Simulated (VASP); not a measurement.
# HgTe (P3_121) in VASP: notebook

HgTe is run at these levels: PBEsol+D4; tasks: single point.

Everything below comes from runs of VASP 6.6.1. Logs are shortened: lines on timing, memory, paths and dates and some standing lists are left out, and cuts for length are marked.

## 1. The cell of the first run

It takes space group P3_121 (No. 152, trigonal). The conventional cell has a = 4.528 Å, b = 4.528 Å, c = 10.137 Å, α = 90.00°, β = 90.00°, γ = 120.00°. Within 3.6 Å of Hg (site symmetry 2) lie 6 Te at 2.64 to 3.59 Å. Within 3.6 Å of Te (site symmetry 2) lie 6 Hg at 2.64 to 3.59 Å.

## 2. Single point, PBEsol+D4

Contents of INCAR:

```
  PREC = Accurate
  ENCUT = 500
  EDIFF = 1E-6
  ISMEAR = 0
  SIGMA = 0.01
  LREAL = F
  LASPH = T
  NELM = 120
  ALGO = Normal
  ISIF = 2
  LWAVE = F
  LCHARG = T
  GGA = PS
  IVDW = 13
  LELF = T
  LVHAR = T
  NBANDS = 36
  GGA_COMPAT = F
```

Contents of KPOINTS:

```
Automatic mesh
0
Gamma
  4 4 2
```

Contents of POSCAR:

```
HgTe
1.0
    4.5278269800      0.0000000000      0.0000000000
   -2.2639134900      3.9212126306      0.0000000000
    0.0000000000      0.0000000000     10.1374771550
Hg Te
3 3
Direct
    0.3161420000      0.3161420000      0.0000000000
    0.0000000000      0.6838580000      0.6666666667
    0.6838580000      0.0000000000      0.3333333333
    0.4855710000      0.4855710000      0.5000000000
    0.0000000000      0.5144290000      0.1666666667
    0.5144290000      0.0000000000      0.8333333333
```

Potentials or basis: VASP PAW PBE potentials, release 64 (Hg, Te).

Started as:

```bash
$ cat potpaw_PBE.64/Hg/POTCAR potpaw_PBE.64/Te/POTCAR > POTCAR
$ mpirun -np 1 vasp_std > vasp.out
```

OUTCAR:

```text
PREC = Accurate
   ENCUT = 500
   EDIFF = 1E-6
   ISMEAR = 0
   LREAL = F
   LASPH = T
   NELM = 120
   ISIF = 2
   GGA = PS
   IVDW = 13

 ion  position               nearest neighbor table
   1  0.316  0.316  0.000-   6 2.64   5 2.64   6 3.24   5 3.24   5 3.59   6 3.59
   2  0.000  0.684  0.667-   6 2.64   4 2.64   6 3.24   4 3.24   4 3.59   6 3.59
   3  0.684  0.000  0.333-   5 2.64   4 2.64   5 3.24   4 3.24   5 3.59   4 3.59
   4  0.486  0.486  0.500-   3 2.64   2 2.64   3 3.24   2 3.24   2 3.59   3 3.59
   5  0.000  0.514  0.167-   3 2.64   1 2.64   3 3.24   1 3.24   1 3.59   3 3.59
   6  0.514  0.000  0.833-   2 2.64   1 2.64   2 3.24   1 3.24   2 3.59   1 3.59

  LATTYP: Found a hexagonal cell.
 ALAT       =     4.5278269800
 C/A-ratio  =     2.2389276798

  Lattice vectors:

 A1 = (   4.5278269800,   0.0000000000,   0.0000000000)
 A2 = (  -2.2639134900,   3.9212126306,   0.0000000000)
 A3 = (   0.0000000000,   0.0000000000,  10.1374771550)

Analysis of symmetry for initial positions (statically):
=====================================================================
 Subroutine PRICEL returns:
 Original cell was already a primitive cell.

 Routine SETGRP: Setting up the symmetry group for a
 hexagonal supercell.

 Subroutine GETGRP returns: Found  6 space group operations
 (whereof  2 operations were pure point group operations)
 out of a pool of 24 trial point group operations.

The static configuration has the point symmetry C_2 .
 The point group associated with its full space group is D_3 .

Analysis of symmetry for dynamics (positions and initial velocities):
=====================================================================
 Subroutine PRICEL returns:
 Original cell was already a primitive cell.

 Routine SETGRP: Setting up the symmetry group for a
 hexagonal supercell.

 Subroutine GETGRP returns: Found  6 space group operations
 (whereof  2 operations were pure point group operations)
 out of a pool of 24 trial point group operations.

The dynamic configuration has the point symmetry C_2 .
 The point group associated with its full space group is D_3 .

 Subroutine INISYM returns: Found  6 space group operations
 (whereof  2 operations are pure point group operations),
 and found     1 'primitive' translations

----------------------------------------------------------------------------------------

                                     Primitive cell

  volume of cell :     179.9866

  direct lattice vectors                    reciprocal lattice vectors
[... 83 lines left out ...]
   NFREE  =      0    steps in history (QN), initial steepest desc. (CG)
   ISIF   =      2    stress and relaxation
   ISYM   =      2    0-nonsym 1-usesym 2-fastsym
   POTIM  = 0.5000    time-step for ionic-motion
   TEBEG  =    0.0;   TEEND  =   0.0 temperature during run
   PSTRESS=    0.0 pullay stress
   NELECT =      54.0000    total number of electrons
   NUPDOWN=      -1.0000    fix difference up-down
   EMIN   =  10.00;   EMAX   =-10.00  energy-range for DOS
   EFERMI =   0.00;   METHOD = LEGACY
   ISMEAR =     0;   SIGMA  =   0.01  broadening in eV -4-tet -1-fermi 0-gaus
   EFERMI_NEDOS =   21; number of points for ismear=-14 and -15
   IALGO  =     38    algorithm
   IMIX   =      4    mixing-type and parameters
     AMIX     =   0.40;   BMIX     =  1.00
     AMIX_MAG =   1.60;   BMIX_MAG =  1.00
  volume/ion in A,a.u.               =      30.00       202.43
  Fermi-wavevector in a.u.,A,eV,Ry     =   1.095955  2.071055 16.342193  1.201117
  Thomas-Fermi vector in A             =   2.232288
   LORBIT       =      0    0 simple, 1 ext, 2 COOP (PROOUT), +10 PAW based schemes
   GGA     = PS    functional components
   LHFCALC =     F    Hartree Fock is set to
   AEXX    =    0.0000 exact exchange contribution
   IVDW    =    13    specifies the selected vdW correction
   LEPSILON=     F    determine dielectric tensor
   LRPA    =     F    only Hartree local field effects (RPA)
 non-spin polarized calculation
 Gauss-broadening in eV      SIGMA  =   0.01
  energy-cutoff  :      500.00
  volume of cell :      179.99
 maximum number of plane-waves:      4590
 NGX is ok and might be reduce to    36
   NGX = 17   NGY = 17   NGZ = 37

 number of electron      54.0000004 magnetization

 Free energy of the ion-electron system (eV)
  ---------------------------------------------------
  ext. energy  EPLUGINS =         0.00000000
  ---------------------------------------------------
  free energy    TOTEN  =       -12.68195404 eV

  energy without entropy =      -12.68195404  energy(sigma->0) =      -12.68195404

 E-fermi :   4.0496     XC(G=0):  -9.6735

 val. band max:        3.9760625359   @ k =   0.0000   0.0000   0.5000
 cond. band min:       4.5627263024   @ k =   0.5000  -0.0000   0.0000
 fundamental gap:      0.5866637665
 Fermi energy:         4.0496293661

 k-point     1 :       0.0000    0.0000    0.0000
  band No.  band energies     occupation
      1      -8.5192      2.00000
      2      -7.5112      2.00000
      3      -7.5112      2.00000
      4      -3.7192      2.00000
      5      -3.7192      2.00000
      6      -3.4356      2.00000
[... 301 lines left out ...]
     35       9.4818      0.00000
     36       9.7283      0.00000

------------------------ aborting loop because EDIFF is reached ----------------------------------------

  DFT-D4 for vdW energy calculation

  Edisp (eV):   -1.52411

  FORCE on cell =-STRESS in cart. coord.  units (eV):
  Direction    XX          YY          ZZ          XY          YZ          ZX
  --------------------------------------------------------------------------------------
  -------------------------------------------------------------------------------------
  Total       1.44193     1.44193     1.65271     0.00000     0.00000     0.00000
  in kB      12.83558    12.83558    14.71181     0.00000     0.00000     0.00000
  external pressure =       13.46 kB  Pullay stress =        0.00 kB

 VOLUME and BASIS-vectors are now :
 -----------------------------------------------------------------------------
  energy-cutoff  :      500.00
  volume of cell :      179.99
      direct lattice vectors                 reciprocal lattice vectors
     4.527826980  0.000000000  0.000000000     0.220856496  0.127511575  0.000000000
    -2.263913490  3.921212631  0.000000000     0.000000000  0.255023151  0.000000000
     0.000000000  0.000000000 10.137477155     0.000000000  0.000000000  0.098643872

 POSITION                                       TOTAL-FORCE (eV/Angst)
 -----------------------------------------------------------------------------------
      0.71572      1.23966      0.00000         0.046958      0.081333      0.000000
     -1.54820      2.68155      6.75832         0.046958     -0.081333     -0.000000
      3.09639      0.00000      3.37916        -0.093915      0.000000      0.000000
      1.09929      1.90403      5.06874        -0.320310     -0.554794      0.000000
     -1.16462      2.01719      1.68958        -0.320310      0.554794      0.000000
      2.32925      0.00000      8.44790         0.640621      0.000000      0.000000
 -----------------------------------------------------------------------------------
    total drift:                                0.000001      0.000005      0.000000

  FREE ENERGIE OF THE ION-ELECTRON SYSTEM (eV)
  ---------------------------------------------------
  free  energy   TOTEN  =       -14.2060598423 eV

  energy  without entropy=      -14.2060598423  energy(sigma->0) =      -14.20605984
```

Run time: 76 s. Hardware: 1 thread of Intel Xeon 8481C, shared host; peak memory 0.31 GiB.

What came out:

```yaml
Free_energy: -14.2061 eV
Pressure: 1.3 GPa
Largest_force: 0.641 eV/Å
Band_gap_on_the_k_mesh: 0.59 eV (least direct gap 0.92 eV)
Dispersion_energy_per_atom: -0.254 eV
```

Forces on the atoms (eV/Å):
```
Hg   0.047  0.081  0.000
Hg   0.047 -0.081  0.000
Hg  -0.094  0.000  0.000
Te  -0.320 -0.555  0.000
Te  -0.320  0.555  0.000
Te   0.641  0.000  0.000
```

Caveat: the PAW data sets were made with another functional, which shifts forces and pressure a little; spin-orbit coupling is left out, which moves the levels of the heavy elements. A k mesh can miss the band edges.

## 3. Single point, PBEsol+D4

This run uses another cell than the first one, of 35.21 Å³/atom.

Contents of INCAR:

```
SYSTEM = HgTe
  PREC = Accurate
  ENCUT = 500
  EDIFF = 1E-6
  ISMEAR = 0
  SIGMA = 0.01
  LREAL = .False.
  LASPH = .True.
  NELM = 120
  ALGO = Normal
  ISIF = 2
  LWAVE = .False.
  LCHARG = .False.
  GGA = PS
  IVDW = 13
  NBANDS = 36
  GGA_COMPAT = .False.
```

Contents of KPOINTS:

```
regular mesh
0
Gamma
  4 4 2
  0 0 0
```

POSCAR, as its differences from that of step 2:

```diff
@@ -2,5 +2,5 @@
 1.0
-    4.5278269800      0.0000000000      0.0000000000
-   -2.2639134900      3.9212126306      0.0000000000
-    0.0000000000      0.0000000000     10.1374771550
+    4.7764122007      0.0000000000      0.0000000000
+   -2.3882061004      4.1364937161      0.0000000000
+    0.0000000000      0.0000000000     10.6940414866
 Hg Te
```

Potentials or basis: VASP PAW PBE potentials, release 64 (Hg, Te).

Started as:

```bash
$ cat potpaw_PBE.64/Hg/POTCAR potpaw_PBE.64/Te/POTCAR > POTCAR
$ mpirun -np 1 vasp_std > vasp.out
```

OUTCAR:

```text
SYSTEM = HgTe
   PREC = Accurate
   ENCUT = 500
   EDIFF = 1E-6
   ISMEAR = 0
   LREAL = .False.
   LASPH = .True.
   NELM = 120
   ISIF = 2
   GGA = PS
   IVDW = 13

 ion  position               nearest neighbor table
   1  0.316  0.316  0.000-   6 2.79   5 2.79   6 3.41   5 3.41
   2  0.000  0.684  0.667-   6 2.79   4 2.79   6 3.41   4 3.41
   3  0.684  0.000  0.333-   5 2.79   4 2.79   5 3.41   4 3.41
   4  0.486  0.486  0.500-   3 2.79   2 2.79   3 3.41   2 3.41
   5  0.000  0.514  0.167-   3 2.79   1 2.79   3 3.41   1 3.41
   6  0.514  0.000  0.833-   2 2.79   1 2.79   2 3.41   1 3.41

  LATTYP: Found a hexagonal cell.
 ALAT       =     4.7764122007
 C/A-ratio  =     2.2389276799

  Lattice vectors:

 A1 = (   4.7764122007,   0.0000000000,   0.0000000000)
 A2 = (  -2.3882061004,   4.1364937161,   0.0000000000)
 A3 = (   0.0000000000,   0.0000000000,  10.6940414866)

Analysis of symmetry for initial positions (statically):
=====================================================================
 Subroutine PRICEL returns:
 Original cell was already a primitive cell.

 Routine SETGRP: Setting up the symmetry group for a
 hexagonal supercell.

 Subroutine GETGRP returns: Found  6 space group operations
 (whereof  2 operations were pure point group operations)
 out of a pool of 24 trial point group operations.

The static configuration has the point symmetry C_2 .
 The point group associated with its full space group is D_3 .

Analysis of symmetry for dynamics (positions and initial velocities):
=====================================================================
 Subroutine PRICEL returns:
 Original cell was already a primitive cell.

 Routine SETGRP: Setting up the symmetry group for a
 hexagonal supercell.

 Subroutine GETGRP returns: Found  6 space group operations
 (whereof  2 operations were pure point group operations)
[... 114 lines left out ...]
     AMIX_MAG =   1.60;   BMIX_MAG =  1.00
  volume/ion in A,a.u.               =      35.21       237.64
  Fermi-wavevector in a.u.,A,eV,Ry     =   1.038917  1.963268 14.685421  1.079348
  Thomas-Fermi vector in A             =   2.173423
   LORBIT       =      0    0 simple, 1 ext, 2 COOP (PROOUT), +10 PAW based schemes
   GGA     = PS    functional components
   LHFCALC =     F    Hartree Fock is set to
   AEXX    =    0.0000 exact exchange contribution
   IVDW    =    13    specifies the selected vdW correction
   LEPSILON=     F    determine dielectric tensor
   LRPA    =     F    only Hartree local field effects (RPA)
 non-spin polarized calculation
 Gauss-broadening in eV      SIGMA  =   0.01
  energy-cutoff  :      500.00
  volume of cell :      211.29
 maximum number of plane-waves:      5396
 NGX is ok and might be reduce to    36
   NGX = 17   NGY = 17   NGZ = 39

 number of electron      54.0000005 magnetization

 Free energy of the ion-electron system (eV)
  ---------------------------------------------------
  ext. energy  EPLUGINS =         0.00000000
  ---------------------------------------------------
  free energy    TOTEN  =       -12.46094528 eV

  energy without entropy =      -12.46094528  energy(sigma->0) =      -12.46094528

 E-fermi :   2.4700     XC(G=0):  -8.9349

 val. band max:        2.3782280313   @ k =   0.0000   0.0000   0.5000
 cond. band min:       2.8587538289   @ k =   0.0000   0.0000   0.0000
 fundamental gap:      0.4805257976
 Fermi energy:         2.4699671557

 k-point     1 :       0.0000    0.0000    0.0000
  band No.  band energies     occupation
      1      -9.0617      2.00000
      2      -8.3478      2.00000
      3      -8.3478      2.00000
      4      -4.5673      2.00000
      5      -4.5673      2.00000
      6      -4.3154      2.00000
[... 301 lines left out ...]
     35       7.6281      0.00000
     36       7.8832      0.00000

------------------------ aborting loop because EDIFF is reached ----------------------------------------

  DFT-D4 for vdW energy calculation

  Edisp (eV):   -1.30846

  FORCE on cell =-STRESS in cart. coord.  units (eV):
  Direction    XX          YY          ZZ          XY          YZ          ZX
  --------------------------------------------------------------------------------------
  -------------------------------------------------------------------------------------
  Total      -5.91928    -5.91928    -7.21684     0.00000    -0.00000     0.00000
  in kB     -44.88526   -44.88525   -54.72450     0.00000    -0.00000     0.00000
  external pressure =      -48.17 kB  Pullay stress =        0.00 kB

 VOLUME and BASIS-vectors are now :
 -----------------------------------------------------------------------------
  energy-cutoff  :      500.00
  volume of cell :      211.29
      direct lattice vectors                 reciprocal lattice vectors
     4.776412201  0.000000000  0.000000000     0.209362165  0.120875320  0.000000000
    -2.388206100  4.136493716  0.000000000     0.000000000  0.241750639  0.000000000
     0.000000000  0.000000000 10.694041487     0.000000000  0.000000000  0.093510017

 POSITION                                       TOTAL-FORCE (eV/Angst)
 -----------------------------------------------------------------------------------
      0.75501      1.30772      0.00000        -0.013732     -0.023784      0.000000
     -1.63319      2.82877      7.12936        -0.013732      0.023784      0.000000
      3.26639      0.00000      3.56468         0.027463      0.000000     -0.000000
      1.15964      2.00856      5.34702         0.216022      0.374161      0.000000
     -1.22856      2.12793      1.78234         0.216022     -0.374161      0.000000
      2.45712      0.00000      8.91170        -0.432044      0.000000     -0.000000
 -----------------------------------------------------------------------------------
    total drift:                               -0.000006     -0.000008     -0.000000

  FREE ENERGIE OF THE ION-ELECTRON SYSTEM (eV)
  ---------------------------------------------------
  free  energy   TOTEN  =       -13.7694080512 eV

  energy  without entropy=      -13.7694080512  energy(sigma->0) =      -13.76940805
```

OSZICAR:

```text
N       E                     dE             d eps       ncg     rms          rms(c)
DAV:   1     0.330467923497E+03    0.33047E+03   -0.22622E+04   576   0.125E+03
DAV:   2     0.695676237488E+01   -0.32351E+03   -0.31180E+03   620   0.285E+02
DAV:   3    -0.129417620257E+02   -0.19899E+02   -0.19746E+02   692   0.687E+01
DAV:   4    -0.132251668035E+02   -0.28340E+00   -0.28300E+00   680   0.734E+00
DAV:   5    -0.132291652181E+02   -0.39984E-02   -0.39982E-02   656   0.901E-01    0.997E+00
DAV:   6    -0.124949519666E+02    0.73421E+00   -0.19012E+00   604   0.108E+01    0.822E+00
DAV:   7    -0.124693395864E+02    0.25612E-01   -0.42254E-01   616   0.266E+00    0.329E+00
DAV:   8    -0.124619984934E+02    0.73411E-02   -0.38559E-02   612   0.147E+00    0.791E-01
DAV:   9    -0.124609865690E+02    0.10119E-02   -0.67083E-03   608   0.575E-01    0.143E-01
DAV:  10    -0.124609215884E+02    0.64981E-04   -0.57203E-04   596   0.188E-01    0.905E-02
DAV:  11    -0.124609529522E+02   -0.31364E-04   -0.24199E-04   608   0.839E-02    0.447E-02
DAV:  12    -0.124609450507E+02    0.79015E-05   -0.36492E-05   592   0.344E-02    0.395E-02
DAV:  13    -0.124609452781E+02   -0.22738E-06   -0.22888E-06   540   0.655E-03
   1 F= -.13769408E+02 E0= -.13769408E+02  d E =-.496319E-40
```

Wall time 67 s (1 thread of Intel Xeon 8481C, shared host); peak memory 0.32 GiB.

Results:

```
Free energy                : -13.7694 eV
Pressure                   : -4.8 GPa
Largest force              : 0.432 eV/Å
Band gap on the k mesh     : 0.48 eV (least direct gap 0.64 eV)
Dispersion energy per atom : -0.218 eV
```

Forces on the atoms (eV/Å):
```
Hg  -0.014 -0.024  0.000
Hg  -0.014  0.024  0.000
Hg   0.027  0.000  0.000
Te   0.216  0.374  0.000
Te   0.216 -0.374  0.000
Te  -0.432  0.000  0.000
```

Caveat: the cell stands under tension; the PAW data sets were made with another functional, which shifts forces and pressure a little; spin-orbit coupling is left out, which moves the levels of the heavy elements.

## 4. Single point, PBEsol+D4

This run uses another cell than the first one, of 31.30 Å³/atom.

Contents of INCAR:

```
SYSTEM = HgTe
PREC = Accurate ; ENCUT = 500
EDIFF = 1E-6 ; ISMEAR = 0
SIGMA = 0.01 ; LREAL = .False.
LASPH = .True. ; NELM = 120
ALGO = Normal ; ISIF = 2
LWAVE = .False. ; LCHARG = .False.
GGA = PS ; IVDW = 13
NBANDS = 36 ; GGA_COMPAT = .False.
```

Contents of KPOINTS:

```
Automatic mesh
0
Gamma
  4 4 2
  0 0 0
```

POSCAR, as its differences from that of step 3:

```diff
@@ -2,5 +2,5 @@
 1.0
-    4.7764122007      0.0000000000      0.0000000000
-   -2.3882061004      4.1364937161      0.0000000000
-    0.0000000000      0.0000000000     10.6940414866
+    4.5925189628      0.0000000000      0.0000000000
+   -2.2962594814      3.9772375231      0.0000000000
+    0.0000000000      0.0000000000     10.2823178259
 Hg Te
```

Started as:

```bash
$ cat potpaw_PBE.64/Hg/POTCAR potpaw_PBE.64/Te/POTCAR > POTCAR
$ mpirun -np 1 vasp_std > vasp.out
```

Run time: 62 s. Hardware: 1 thread of Intel Xeon 8481C, shared host; peak memory 0.32 GiB.

The run converged. Its results:

| Item | Value |
| --- | --- |
| Free energy | -14.2176 eV |
| Pressure | -0.8 GPa |
| Largest force | 0.299 eV/Å |
| Band gap on the k mesh | 0.64 eV (least direct gap 0.84 eV) |
| Dispersion energy per atom | -0.244 eV |

Forces on the atoms (eV/Å):
```
Hg   0.026  0.045  0.000
Hg   0.026 -0.045  0.000
Hg  -0.053  0.000  0.000
Te  -0.149 -0.259  0.000
Te  -0.149  0.259  0.000
Te   0.299  0.000  0.000
```

Stress tensor (GPa, compression positive):
```
-0.78  0.00  0.00
 0.00 -0.78  0.00
 0.00  0.00 -0.99
```

Levels at points of the mesh, in eV from the valence-band top:
| k point | band 24 | band 25 | band 26 | band 27 | band 28 | band 29 | band 30 | band 31 |
| --- | --- | --- | --- | --- | --- | --- | --- | --- |
| (0.00, 0.00, 0.00) | -1.31 | -0.22 | -0.19 | -0.19 | 0.65 | 2.16 | 2.16 | 3.06 |
| (0.50, 0.00, 0.00) | -2.17 | -1.41 | -1.13 | -0.95 | 0.64 | 1.53 | 1.76 | 2.51 |
| (0.00, 0.00, 0.50) | -1.34 | -0.28 | -0.28 | 0.00 | 1.52 | 1.52 | 1.94 | 2.73 |
| (0.50, 0.00, 0.50) | -2.15 | -2.03 | -1.14 | -0.86 | 1.01 | 1.59 | 2.22 | 2.68 |

Caveat: the PAW data sets were made with another functional, which shifts forces and pressure a little; spin-orbit coupling is left out, which moves the levels of the heavy elements.

[end of part 1 of 2]
